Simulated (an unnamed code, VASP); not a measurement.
## LiY3: VASP beside the unnamed code

```
CELL_PARAMETERS angstrom
5.36674 0.00000 0.00000
-2.68337 4.64774 0.00000
0.00000 0.00000 3.69969
ATOMIC_POSITIONS crystal
Li 0.00000 0.00000 0.00000
Y 0.50000 0.00000 0.50000
Y 0.00000 0.50000 0.50000
Y 0.50000 0.50000 0.50000
```

Alike in both runs: task single point; functional PBE; k mesh 6 × 6 × 6; occupations gaussian, width 0.1 eV; no spin polarisation.

|  | VASP | unnamed code |
| --- | --- | --- |
| version | VASP 6.6.1 | unnamed code |
| potentials or method | VASP PAW PBE potentials, release 64 (Li_sv, Y_sv) | scalar-relativistic, plane waves, PAW |
| plane-wave cutoff (eV) | 1000 | 420 |
| valence electrons in the cell | 36 | 36 |

The unnamed code gave:

```
gap on the k mesh at the Fermi level (eV)                     : none
pressure (GPa)                                                : 17.9
traceless stress, the component that is largest in VASP (GPa) : -23.09
```

Problem. What did VASP give for the same quantities?

Solution. gap on the k mesh at the Fermi level (eV): none; pressure (GPa): 17.9; traceless stress, the component that is largest in VASP (GPa): -23.21.

A gap of «none» marks a metal or a gap that the smearing closes. The functional is the same, so the differences come from potentials, cutoffs and numerics.

Run times:

- unnamed code: 4.2 s of wall time on 1 thread of an Intel Xeon Platinum 8259CL (Skylake/Cascade Lake), started by `dft run input.yaml --threads 1 --pin off --max-ram 2560MiB --backend cpu --events-out ev --progress --plain --runs-dir out`.

Each time is that of a single run on a shared host, so it is rough. A run may also have computed things that aren't shown. The unnamed code was a development build. These times show the scale of the cost.
